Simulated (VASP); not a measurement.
A run of VASP 6.6.1 is set up as follows.

Contents of INCAR:

```
  ALGO = Normal
  EDIFF = 1E-6
  ENCUT = 520
  GGA = PS
  ISIF = 2
  ISMEAR = 0
  ISPIN = 2
  LASPH = True
  LCHARG = False
  LMAXMIX = 6
  LORBIT = 11
  LREAL = False
  LWAVE = False
  MAGMOM = 7.44 7.44 0 0 0 0
  NBANDS = 51
  NELM = 150
  PREC = Accurate
  SIGMA = 0.05
```

Contents of KPOINTS:

```
k-points
0
Gamma
  8 8 8
```

Contents of POSCAR:

```
CmPt2
1.0
    0.0000000000      3.8668697348      3.8668697348
    3.8668697348      0.0000000000      3.8668697348
    3.8668697348      3.8668697348      0.0000000000
Cm Pt
2 4
Direct
    0.7500000000      0.7500000000      0.7500000000
    0.5000000000      0.5000000000      0.5000000000
    0.1250000000      0.1250000000      0.1250000000
    0.6250000000      0.1250000000      0.1250000000
    0.1250000000      0.6250000000      0.1250000000
    0.1250000000      0.1250000000      0.6250000000
```

Potentials or basis: VASP PAW PBE potentials, release 64 (Cm, Pt).

Launch:

```console
$ cat potpaw_PBE.64/Cm/POTCAR potpaw_PBE.64/Pt/POTCAR > POTCAR
$ mpirun -np 1 vasp_std > vasp.out
```

Problem. Estimate the net moment.

Solution. 13.99 μB per cell.

Problem. Predict the site moments.

Solution. Cm +6.70; Pt +0.00 μB.

Caveat: the magnetic or orbital state may not be the lowest; the cell stands under tension.

Time and hardware: the PBEsol single point behind this (6 atoms in its input) needed 10 min (wall time) on one MPI rank of Intel Xeon 6975P-C (Granite Rapids). The host was shared, so the time is rough.
